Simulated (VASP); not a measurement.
# Ti3Si8Mo (P4/mmm) in VASP: further runs, part 3 of 3

VASP 6.6.1. The steps go on from the part before.

**5. Single point, PBE**

INCAR

```
SYSTEM = Ti3Si8Mo
ALGO     = Normal         ! electronic algorithm
EDIFF    = 1E-6           ! SCF threshold, eV
ENCUT    = 500            ! plane-wave cutoff, eV
GGA      = PE             ! functional
GGA_COMPAT= .FALSE.      
ISIF     = 2              ! what is computed and relaxed
ISMEAR   = 0              ! smearing method
LASPH    = .TRUE.         ! aspherical terms in the spheres
LCHARG   = .FALSE.        ! write CHGCAR
LREAL    = .FALSE.        ! projectors in reciprocal space
LWAVE    = .FALSE.        ! write WAVECAR
NBANDS   = 53             ! bands
NELM     = 120            ! most SCF steps
PREC     = Accurate       ! precision mode
SIGMA    = 0.1            ! smearing width, eV
```

KPOINTS

```
k-points
0
G
  8 8 6
  0 0 0
```

POSCAR

```
Ti3Si8Mo
1.0
    4.5468368858      0.0000000000      0.0000000000
    0.0000000000      4.5468368858      0.0000000000
    0.0000000000      0.0000000000      8.1900901851
Ti Si Mo
3 8 1
Direct
    0.0000000000      0.5000000000      0.0000000000
    0.5000000000      0.5000000000      0.5000000000
    0.5000000000      0.0000000000      0.0000000000
    0.0000000000      0.5000000000      0.6644463636
    0.0000000000      0.0000000000      0.1701640540
    0.5000000000      0.5000000000      0.1802470148
    0.5000000000      0.0000000000      0.6644463636
    0.0000000000      0.5000000000      0.3355536364
    0.0000000000      0.0000000000      0.8298359460
    0.5000000000      0.5000000000      0.8197529852
    0.5000000000      0.0000000000      0.3355536364
    0.0000000000      0.0000000000      0.5000000000
```

The run is started by

```console
$ cat potpaw_PBE.64/Ti_sv/POTCAR potpaw_PBE.64/Si/POTCAR potpaw_PBE.64/Mo_sv/POTCAR > POTCAR
$ mpirun -np 1 vasp_std > vasp.out
```

Run time: 14 min. Hardware: 1 thread of Intel Xeon 8259CL, shared host; peak memory 0.54 GiB.

Results (log left out):

* Free energy: -82.7072 eV
* Pressure: 0.0 GPa
* Largest force: 0.004 eV/Å
* Band gap on the k mesh: zero (bands 41 and 42 overlap by 1.32 eV)

Forces in eV/Å, atoms in the order of the input:
```
Ti   0.000  0.000  0.000
Ti   0.000  0.000  0.000
Ti   0.000  0.000  0.000
Si   0.000  0.000  0.004
Si   0.000  0.000 -0.003
Si   0.000  0.000 -0.002
Si   0.000  0.000  0.004
Si   0.000  0.000 -0.004
Si   0.000  0.000  0.003
Si   0.000  0.000  0.002
Si   0.000  0.000 -0.004
Mo   0.000  0.000  0.000
```

Levels at points of the mesh, in eV from the Fermi level:
```tsv
k point	band 37	band 38	band 39	band 40	band 41	band 42	band 43	band 44	band 45	band 46
(0.00, 0.00, 0.00)	-0.65	-0.59	-0.58	-0.58	0.31	0.31	1.09	1.09	1.72	2.31
(0.50, 0.00, 0.00)	-0.68	-0.66	-0.65	0.02	0.15	0.16	0.21	0.80	1.37	1.85
(0.50, 0.50, 0.00)	-1.05	-0.27	0.03	0.03	0.65	0.65	1.28	1.30	2.66	2.81
(0.00, 0.00, 0.50)	-0.77	-0.66	-0.63	-0.63	-0.38	-0.38	0.82	1.24	1.74	2.31
(0.50, 0.00, 0.50)	-1.09	-1.06	-0.97	-0.38	-0.32	-0.23	-0.15	0.12	2.16	2.41
(0.50, 0.50, 0.50)	-0.61	-0.32	-0.05	-0.05	0.94	0.94	1.43	1.51	3.02	3.17
```

**6. The runs side by side**

| task | cell | k mesh | gap on the mesh (eV) | pressure (GPa) | largest force (eV/Å) |
| --- | --- | --- | --- | --- | --- |
| single point | a = 4.540, b = 4.540, c = 8.201 Å, 12 atoms, atomic positions A | 4 × 4 × 2 | none | 0.2 | 0.01 |
| single point | a = 4.728, b = 4.728, c = 8.156 Å, 12 atoms, atomic positions B | 4 × 4 × 2 | none | -9.3 | 0.40 |
| relaxation of cell and atoms | relaxed from a = 4.728, b = 4.728, c = 8.156 Å, 12 atoms, atomic positions B | 4 × 4 × 2 | none | -0.1 | 0.02 |
| single point | a = 4.547, b = 4.547, c = 8.190 Å, 12 atoms, atomic positions C | 8 × 8 × 6 | none | 0.0 | - |

Alike in all rows: level PBE; potentials or basis VASP PAW PBE potentials, release 64 (Ti_sv, Si, Mo_sv); no spin polarisation; cutoff (eV) 500; smearing gaussian 0.1 eV.

Caveats: some runs use coarse meshes.

Total energies depend on the potentials used, so only differences within one code and one set of settings carry meaning.
